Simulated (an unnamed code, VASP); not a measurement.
# Ti in VASP and in the unnamed code

```
Ti
1.0
     2.95000    0.00000    0.00000
    -1.47500    2.55477    0.00000
     0.00000    0.00000    4.68600
Ti
2
Direct
  0.42140 0.84281 0.25000
  0.66667 0.33333 0.75000
```

Alike in both runs: task single point; functional r2SCAN; k mesh 18 × 18 × 10; occupations gaussian, width 0.15 eV; no spin polarisation.

```csv
,VASP,unnamed code
version,VASP 6.6.1,unnamed code
potentials or method,"VASP PAW PBE potentials, release 64 (Ti_sv)","scalar-relativistic, plane waves, PAW"
plane-wave cutoff (eV),520,500
valence electrons in the cell,24,24
```

|  | VASP | unnamed code | unnamed code less VASP |
| --- | --- | --- | --- |
| gap on the k mesh at the Fermi level (eV) | none | none | - |
| pressure (GPa) | -3.0 | -3.4 | -0.40 |
| traceless stress, the component that is largest in VASP (GPa) | -6.49 | -6.41 | +0.078 |
| rms of the force components (eV/Å) | 0.322 | 0.319 | -0.0033 |

VASP's potentials were made for PBE, not for r2SCAN. Atom by atom the forces differ by 0.003 eV/Å (rms over components). A gap of «none» marks a metal or a gap that the smearing closes.

How long it took:

- unnamed code: 53 s of wall time on 1 thread of an AMD EPYC (Zen 3), started by `dft run input.yaml --threads 1 --pin off --max-ram 2560MiB --backend cpu --events-out ev --progress --plain --runs-dir out`.

Each time is that of a single run on a host shared with other jobs, which can slow it. A time includes anything else that the run computed. The unnamed code was a development build.
